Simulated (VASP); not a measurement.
# BaTe in VASP: a series of runs

Runs on BaTe. Level: PBE. Tasks: single point, relaxation of shape and atoms at fixed volume.

Everything below comes from runs of VASP 6.6.1. Logs are shortened: lines on timing, memory, paths and dates and some standing lists are left out, and cuts for length are marked.

## 1. The cell of the first run

The typed cell holds 8 atoms: a = 4.905 Å, b = 8.485 Å, c = 8.599 Å, α = 90.03°, β = 89.98°, γ = 90.00°.

## 2. Single point, PBE

File INCAR:

```
SYSTEM = BaTe
PREC = Accurate
ENCUT = 520
EDIFF = 1E-6
ISMEAR = 0
SIGMA = 0.1
LREAL = .False.
LASPH = .True.
NELM = 80
ALGO = Normal
ISIF = 2
LWAVE = .False.
LCHARG = .False.
GGA = PE
NBANDS = 42
```

File KPOINTS:

```
Automatic mesh
0
Gamma
  4 2 2
  0 0 0
```

File POSCAR:

```
BaTe
1.0
    2.4525143345     -4.2480171673     -0.0007135359
   -7.3484472799     -4.2428967226      0.0023300351
    0.0025619346     -0.0000083383     -8.5989057420
Ba Te
4 4
Direct
    0.5001237918      0.4999314803     -0.0000115068
    1.0001030855      0.9999389744      0.9999755550
    0.4999169942      0.5001381599      0.4999953692
    0.9997847408      0.0000472539      0.5000162760
    0.4999054010      0.8334719185      0.2500008776
    1.0001618775      0.3334626475      0.2500300679
    1.0001405152      0.6665059967      0.7500167527
    0.4998635941      0.1665035687      0.7499766085
```

Potentials or basis: VASP PAW PBE potentials, release 64 (Ba_sv, Te).

Launch:

```console
$ cat potpaw_PBE.64/Ba_sv/POTCAR potpaw_PBE.64/Te/POTCAR > POTCAR
$ mpirun -np 1 vasp_std > vasp.out
```

OUTCAR:

```text
SYSTEM = BaTe
   PREC = Accurate
   ENCUT = 520
   EDIFF = 1E-6
   ISMEAR = 0
   LREAL = .False.
   LASPH = .True.
   NELM = 80
   ISIF = 2
   GGA = PE

 ion  position               nearest neighbor table
   1  0.500  0.500  1.000-   8 3.55   5 3.55   6 3.55   7 3.55   7 3.56   6 3.56   3 4.30   3 4.30

   2  0.000  1.000  1.000-   7 3.55   6 3.55   8 3.55   5 3.55   5 3.55   8 3.56   4 4.30   4 4.30

   3  0.500  0.500  0.500-   7 3.55   5 3.55   6 3.55   6 3.55   7 3.55   8 3.56   1 4.30   1 4.30

   4  1.000  0.000  0.500-   8 3.55   5 3.55   6 3.55   8 3.55   5 3.55   7 3.55   2 4.30   2 4.30

   5  0.500  0.833  0.250-   1 3.55   3 3.55   4 3.55   4 3.55   2 3.55   2 3.55
   6  0.000  0.333  0.250-   2 3.55   3 3.55   4 3.55   1 3.55   3 3.55   1 3.56
   7  0.000  0.667  0.750-   3 3.55   2 3.55   1 3.55   3 3.55   4 3.55   1 3.56
   8  0.500  0.167  0.750-   1 3.55   4 3.55   2 3.55   4 3.55   3 3.56   2 3.56

  LATTYP: Found a triclinic cell.
 ALAT       =     9.8983208165
 B/A-ratio  =     0.4955535482
 C/A-ratio  =     0.8572555754
 COS(alpha) =     0.0000414242
 COS(beta)  =     0.0004827984
 COS(gamma) =     0.4952970389

  Lattice vectors:

 A1 = (  -2.4499523999,   4.2480088290,  -8.5981922061)
 A2 = (  -2.4525143345,   4.2480171673,   0.0007135359)
 A3 = (   7.3484472799,   4.2428967226,  -0.0023300351)

Analysis of symmetry for initial positions (statically):
=====================================================================
 Subroutine PRICEL returns:
 Original cell was already a primitive cell.

 Routine SETGRP: Setting up the symmetry group for a
 triclinic supercell.

 Subroutine GETGRP returns: Found  1 space group operations
 (whereof  1 operations were pure point group operations)
 out of a pool of  2 trial point group operations.

The static configuration has the point symmetry C_1 .

Analysis of symmetry for dynamics (positions and initial velocities):
=====================================================================
 Subroutine PRICEL returns:
 Original cell was already a primitive cell.

 Routine SETGRP: Setting up the symmetry group for a
 triclinic supercell.

 Subroutine GETGRP returns: Found  1 space group operations
 (whereof  1 operations were pure point group operations)
 out of a pool of  2 trial point group operations.

The dynamic configuration has the point symmetry C_1 .

 Subroutine INISYM returns: Found  1 space group operations
 (whereof  1 operations are pure point group operations),
 and found     1 'primitive' translations

----------------------------------------------------------------------------------------

                                     Primitive cell

  volume of cell :     357.9044

  direct lattice vectors                    reciprocal lattice vectors
     2.452514335 -4.248017167 -0.000713536     0.101938576 -0.176551594  0.000030543
    -7.348447280 -4.242896723  0.002330035    -0.102061598 -0.058923376 -0.000030351
     0.002561935 -0.000008338 -8.598905742    -0.000036114 -0.000001316 -0.116293878

  length of vectors
     4.905148002  8.485390707  8.598906124     0.203867456  0.117849628  0.116293883

  position of ions in fractional coordinates (direct lattice)
     0.500123792  0.499931480  0.999988493
     0.000103086  0.999938974  0.999975555
     0.499916994  0.500138160  0.499995369
     0.999784741  0.000047254  0.500016276
     0.499905401  0.833471919  0.250000878
     0.000161877  0.333462647  0.250030068
     0.000140515  0.666505997  0.750016753
     0.499863594  0.166503569  0.749976608

  ion indices of the primitive-cell ions
   primitive index   ion index
                 1           1
                 2           2
                 3           3
                 4           4
                 5           5
                 6           6
                 7           7
                 8           8

----------------------------------------------------------------------------------------

 KPOINTS: Automatic mesh

Automatic generation of k-mesh.
 Grid dimensions read from file:
 generate k-points for:    4    2    2

 Generating k-lattice:

  Cartesian coordinates                     Fractional coordinates (reciprocal lattice)
     0.025484644 -0.044137899  0.000007636     0.250000000 -0.000000000  0.000000000
    -0.051030799 -0.029461688 -0.000015175     0.000000000  0.500000000  0.000000000
    -0.000018057 -0.000000658 -0.058146939     0.000000000 -0.000000000  0.500000000

  Length of vectors
     0.050966864  0.058924814  0.058146942

  Shift w.r.t. Gamma in fractional coordinates (k-lattice)
     0.000000000  0.000000000  0.000000000

 Subroutine IBZKPT returns following result:
 ===========================================

 Found     12 irreducible k-points:

 Following reciprocal coordinates:
            Coordinates               Weight
  0.000000  0.000000  0.000000      1.000000
  0.250000 -0.000000  0.000000      2.000000
  0.500000 -0.000000  0.000000      1.000000
  0.000000  0.500000  0.000000      1.000000
  0.250000  0.500000 -0.000000      2.000000
  0.500000  0.500000 -0.000000      1.000000
  0.000000 -0.000000  0.500000      1.000000
  0.250000  0.000000  0.500000      2.000000
  0.500000  0.000000  0.500000      1.000000
  0.000000  0.500000  0.500000      1.000000
  0.250000  0.500000  0.500000      2.000000
  0.500000  0.500000  0.500000      1.000000
   k-points           NKPTS =     12   k-points in BZ     NKDIM =     12   number of bands    NBANDS=     42
   number of dos      NEDOS =    301   number of ions     NIONS =      8
   total plane-waves  NPLWV = 147456
   dimension x,y,z NGX =    36 NGY =   64 NGZ =   64
   dimension x,y,z NGXF=    72 NGYF=  128 NGZF=  128
   ions per type =               4   4
   NGX,Y,Z   is equivalent  to a cutoff of  12.20, 12.54, 12.37 a.u.
   NGXF,Y,Z  is equivalent  to a cutoff of  24.40, 25.08, 24.75 a.u.
 SYSTEM =  BaTe
   PREC   = accura    normal or accurate (medium, high low for compatibility)
   ISTART =      0    job   : 0-new  1-cont  2-samecut
   ICHARG =      2    charge: 1-file 2-atom 10-const
   ISPIN  =      1    spin polarized calculation?
   LNONCOLLINEAR =      F non collinear calculations
   LSORBIT =      F    spin-orbit coupling
   LASPH  =      T    aspherical Exc in radial PAW
   ENCUT  =  520.0 eV  38.22 Ry    6.18 a.u.   9.12 15.78 15.99*2*pi/ulx,y,z
   NELM   =     80;   NELMIN=  2; NELMDL= -5     # of ELM steps
   EDIFF  = 0.1E-05   stopping-criterion for ELM
   LREAL  =      F    real-space projection
   EDIFFG = 0.1E-04   stopping-criterion for IOM
   NSW    =      0    number of steps for IOM
   IBRION =     -1    ionic relax: 0-MD 1-quasi-New 2-CG
   NFREE  =      0    steps in history (QN), initial steepest desc. (CG)
   ISIF   =      2    stress and relaxation
   ISYM   =      2    0-nonsym 1-usesym 2-fastsym
   POTIM  = 0.5000    time-step for ionic-motion
   TEBEG  =    0.0;   TEEND  =   0.0 temperature during run
   PSTRESS=    0.0 pullay stress
   NELECT =      64.0000    total number of electrons
   NUPDOWN=      -1.0000    fix difference up-down
   EMIN   =  10.00;   EMAX   =-10.00  energy-range for DOS
   EFERMI =   0.00;   METHOD = LEGACY
   ISMEAR =     0;   SIGMA  =   0.10  broadening in eV -4-tet -1-fermi 0-gaus
   EFERMI_NEDOS =   21; number of points for ismear=-14 and -15
   IALGO  =     38    algorithm
   IMIX   =      4    mixing-type and parameters
     AMIX     =   0.40;   BMIX     =  1.00
     AMIX_MAG =   1.60;   BMIX_MAG =  1.00
  volume/ion in A,a.u.               =      44.74       301.91
  Fermi-wavevector in a.u.,A,eV,Ry     =   0.922315  1.742922 11.573992  0.850664
  Thomas-Fermi vector in A             =   2.047828
   LORBIT       =      0    0 simple, 1 ext, 2 COOP (PROOUT), +10 PAW based schemes
   GGA     = PE    functional components
   LHFCALC =     F    Hartree Fock is set to
   AEXX    =    0.0000 exact exchange contribution
   IVDW    =     0    specifies the selected vdW correction
   LEPSILON=     F    determine dielectric tensor
   LRPA    =     F    only Hartree local field effects (RPA)
 non-spin polarized calculation
 Gauss-broadening in eV      SIGMA  =   0.10
  energy-cutoff  :      520.00
  volume of cell :      357.90
 maximum number of plane-waves:      9688
   NGX = 19   NGY = 31   NGZ = 31

 number of electron      64.0000001 magnetization

 Free energy of the ion-electron system (eV)
  ---------------------------------------------------
  ext. energy  EPLUGINS =         0.00000000
  ---------------------------------------------------
  free energy    TOTEN  =       -33.91364697 eV

  energy without entropy =      -33.91364697  energy(sigma->0) =      -33.91364697

 E-fermi :   2.6723     XC(G=0):  -8.0576

 val. band max:        2.1312145455   @ k =   0.0000   0.0000   0.0000
 cond. band min:       3.8013159863   @ k =   0.0000   0.0000   0.0000
 fundamental gap:      1.6701014408
 Fermi energy:         2.6723105203

 k-point     1 :       0.0000    0.0000    0.0000
  band No.  band energies     occupation
      1     -25.1974      2.00000
      2     -25.1877      2.00000
      3     -25.1735      2.00000
      4     -25.1650      2.00000
      5     -10.7879      2.00000
      6     -10.6823      2.00000
[... 34 lines left out ...]
     41       6.3245      0.00000
     42       6.5564      0.00000

 k-point     2 :       0.2500   -0.0000    0.0000
  band No.  band energies     occupation
      1     -25.1936      2.00000
      2     -25.1867      2.00000
      3     -25.1702      2.00000
      4     -25.1641      2.00000
      5     -10.7239      2.00000
      6     -10.6114      2.00000
[... 34 lines left out ...]
     41       5.8661      0.00000
     42       6.1789      0.00000

 k-point     3 :       0.5000   -0.0000    0.0000
  band No.  band energies     occupation
      1     -25.1878      2.00000
      2     -25.1877      2.00000
      3     -25.1651      2.00000
      4     -25.1650      2.00000
      5     -10.6211      2.00000
      6     -10.6210      2.00000
[... 34 lines left out ...]
     41       6.4399      0.00000
     42       6.4400      0.00000

 k-point     4 :       0.0000    0.5000    0.0000
  band No.  band energies     occupation
      1     -25.1926      2.00000
      2     -25.1925      2.00000
      3     -25.1693      2.00000
      4     -25.1692      2.00000
      5     -10.7080      2.00000
      6     -10.7079      2.00000
[... 304 lines left out ...]
     41       5.9925      0.00000
     42       5.9936      0.00000

 k-point    11 :       0.2500    0.5000    0.5000
  band No.  band energies     occupation
      1     -25.1789      2.00000
      2     -25.1788      2.00000
      3     -25.1786      2.00000
      4     -25.1785      2.00000
      5     -10.5215      2.00000
      6     -10.5214      2.00000
[... 34 lines left out ...]
     41       6.3887      0.00000
     42       6.3907      0.00000

 k-point    12 :       0.5000    0.5000    0.5000
  band No.  band energies     occupation
      1     -25.1766      2.00000
      2     -25.1766      2.00000
      3     -25.1763      2.00000
      4     -25.1762      2.00000
      5     -10.5688      2.00000
      6     -10.5688      2.00000
[... 34 lines left out ...]
     41       7.2147      0.00000
     42       7.2301      0.00000

------------------------ aborting loop because EDIFF is reached ----------------------------------------

  FORCE on cell =-STRESS in cart. coord.  units (eV):
  Direction    XX          YY          ZZ          XY          YZ          ZX
  --------------------------------------------------------------------------------------
  -------------------------------------------------------------------------------------
  Total        0.5614805      0.5691926      0.6561023     -0.0081290      0.0005565      0.0257163
  in kB        2.5134961      2.5480193      2.9370751     -0.0363898      0.0024911      0.1151202
  external PRESSURE =       2.6661968 kB  Pullay stress =       0.0000000 kB

 VOLUME and BASIS-vectors are now :
 -----------------------------------------------------------------------------
  energy-cutoff  :      520.00
  volume of cell :      357.90
      direct lattice vectors                 reciprocal lattice vectors
     2.452514335 -4.248017167 -0.000713536     0.101938576 -0.176551594  0.000030543
    -7.348447280 -4.242896723  0.002330035    -0.102061598 -0.058923376 -0.000030351
     0.002561935 -0.000008338 -8.598905742    -0.000036114 -0.000001316 -0.116293878

 POSITION                                       TOTAL-FORCE (eV/Angst)
 -----------------------------------------------------------------------------------
     -2.44460     -4.24570     -8.59800         0.000009     -0.000205     -0.000910
     -7.34518     -4.24308     -8.59637        -0.001569      0.000727     -0.000998
     -2.44790     -4.24569     -4.29860         0.003034      0.000006      0.000228
      2.45292     -4.24731     -4.30031         0.000443     -0.000753      0.000847
     -4.89806     -5.65994     -2.14815        -0.000006     -0.000712      0.000524
     -2.44940     -1.41554     -2.14921        -0.001031      0.000950      0.000641
     -4.89552     -2.82852     -6.44777        -0.000844      0.001037      0.000040
      0.00430     -2.82989     -6.44895        -0.000037     -0.001051     -0.000373
 -----------------------------------------------------------------------------------
    total drift:                               -0.000016     -0.000001      0.000006

  FREE ENERGIE OF THE ION-ELECTRON SYSTEM (eV)
  ---------------------------------------------------
  free  energy   TOTEN  =       -33.9136469657 eV

  energy  without entropy=      -33.9136469657  energy(sigma->0) =      -33.91364697
```

It took 3 min on 1 thread of Intel Xeon Platinum 8488C (Sapphire Rapids), shared host; peak memory 0.45 GiB.

Results:

| Item | Value |
| --- | --- |
| Free energy | -33.9136 eV |
| Pressure | 0.3 GPa |
| Largest force | 0.003 eV/Å |
| Band gap on the k mesh | 1.67 eV |

Forces in eV/Å, atoms in the order of the input:
```
Ba   0.000  0.000 -0.001
Ba  -0.002  0.001 -0.001
Ba   0.003  0.000  0.000
Ba   0.000 -0.001  0.001
Te   0.000 -0.001  0.001
Te  -0.001  0.001  0.001
Te  -0.001  0.001  0.000
Te   0.000 -0.001  0.000
```

Caveat: spin-orbit coupling is left out, which moves the levels of the heavy elements.

## 3. Relaxation of shape and atoms at fixed volume, PBE (39.26 Å³/atom)

File INCAR:

```
SYSTEM = BaTe
PREC = Accurate
ENCUT = 600
EDIFF = 1E-6
ISMEAR = 0
SIGMA = 0.02
LREAL = .FALSE.
LASPH = .TRUE.
NELM = 80
ALGO = Normal
ISIF = 4
LWAVE = .FALSE.
LCHARG = .FALSE.
GGA = PE
IBRION = 2
NSW = 50
EDIFFG = -0.01
```

File KPOINTS:

```
regular mesh
0
G
  6 6 4
  0 0 0
```

File POSCAR:

```
BaTe
1.0
    4.6757178539      0.0000000000      0.0000000000
   -2.3378589269      4.0492904424      0.0000000000
    0.0000000000      0.0000000000      8.2944177322
Ba Te
2 2
Direct
    0.0000000000      0.0000000000      0.0000000000
    0.0000000000      0.0000000000      0.5000000000
    0.3333333333      0.6666666667      0.7500000000
    0.6666666667      0.3333333333      0.2500000000
```

Potentials or basis: VASP PAW PBE potentials, release 64 (Ba_sv, Te).

Launch:

```console
$ cat potpaw_PBE.64/Ba_sv/POTCAR potpaw_PBE.64/Te/POTCAR > POTCAR
$ mpirun -np 1 vasp_std > vasp.out
```

Wall time 2.9 min (1 thread of Intel Xeon Platinum 8488C (Sapphire Rapids), shared host); peak memory 0.37 GiB.

The run converged. Its results:

```
Free energy               : -16.6302 eV
Energy gained by relaxing : 0.2 meV/atom
Ionic steps               : 3
Pressure after relaxing   : 5.2 GPa
Band gap on the k mesh    : 1.41 eV (least direct gap 1.43 eV)
```

Step by step:
```tsv
step	energy change (eV)	largest force (eV/Å)	pressure (GPa)	volume (Å³)
1	0.0000	0.0000	5.21	157.04
2	-0.0006	0.0000	5.20	157.04
3	-0.0009	0.0000	5.18	157.04
```

Final structure:
```
Ba Te
1.0
     4.66233    0.00000    0.00000
    -2.33117    4.03770    0.00000
     0.00000    0.00000    8.34211
Ba Te
2 2
Cartesian
  -2.3312 4.0377 0.0000
  -2.3312 4.0377 4.1711
  0.0000 2.6918 6.2566
  2.3312 1.3459 2.0855
```

Levels at points of the mesh, in eV from the valence-band top:
| k point | band 14 | band 15 | band 16 | band 17 | band 18 | band 19 |
| --- | --- | --- | --- | --- | --- | --- |
| (0.00, 0.00, 0.00) | -0.32 | 0.00 | 0.00 | 1.43 | 3.01 | 3.01 |
| (0.50, 0.00, 0.00) | -1.20 | -0.79 | -0.38 | 1.41 | 2.80 | 4.55 |
| (0.00, 0.00, 0.50) | -0.71 | -0.71 | -0.71 | 2.93 | 2.93 | 3.58 |
| (0.50, 0.00, 0.50) | -1.22 | -0.92 | -0.92 | 2.29 | 2.29 | 4.39 |

Caveat: spin-orbit coupling is left out, which moves the levels of the heavy elements.

(Continued in part 2 of 2.)
